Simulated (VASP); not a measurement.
Write the native input for VASP 6.6.1 that does the following.

```yaml
Task: single point
Functional: PBE
Potentials_or_basis: VASP PAW PBE potentials, release 64 (Hg_sv_GW)
Cutoff: 550 eV
k_mesh: 14 × 14 × 14
Occupations: gaussian, width 0.1 eV
Spin: no spin polarisation
Dipole_correction: no
Further_INCAR_settings: ALGO = Normal; EDIFF = 1e-06; NBANDS = 16
```

The structure of Hg lies in POSCAR:

```
Hg
1.0
    1.7081119513      0.9864177343      2.1974698224
   -1.6916849434      0.9966593370      2.1801698179
    0.0170829921     -1.9648476311      2.1806694797
Hg
1
Direct
    0.0000000000      0.0000000000      0.0000000000
```

This cell differs from its parent crystal: the cell strained at random.

One way to write it, as run:

INCAR

```
SYSTEM = Hg
PREC     = Accurate       ! precision mode
ENCUT    = 550            ! plane-wave cutoff, eV
EDIFF    = 1E-6           ! SCF threshold, eV
ISMEAR   = 0              ! smearing method
SIGMA    = 0.1            ! smearing width, eV
LREAL    = .FALSE.        ! projectors in reciprocal space
LASPH    = .TRUE.         ! aspherical terms in the spheres
NELM     = 120            ! most SCF steps
ALGO     = Normal         ! electronic algorithm
ISIF     = 2              ! what is computed and relaxed
LWAVE    = .FALSE.        ! write WAVECAR
LCHARG   = .FALSE.        ! write CHGCAR
GGA      = PE             ! functional
NBANDS   = 16             ! bands
GGA_COMPAT= .FALSE.
```

KPOINTS

```
regular mesh
0
G
  14 14 14
  0 0 0
```

Potentials or basis: VASP PAW PBE potentials, release 64 (Hg_sv_GW).

Command:

```sh
$ cat potpaw_PBE.64/Hg_sv_GW/POTCAR > POTCAR
$ mpirun -np 1 vasp_std > vasp.out
```

Results of the run:

```yaml
Pressure: 9.8 GPa
Band_gap_on_the_k_mesh: zero (bands 10 and 11 overlap by 3.73 eV)
```

Caveat: the cell differs from its parent crystal (the cell strained at random); the cell stands under pressure; spin-orbit coupling is left out, which moves the levels of the heavy elements.

Run time: 120 s on 1 thread of Intel(R) Xeon(R) 6975P-C (Granite Rapids), on a shared host, peak memory 0.68 GiB.
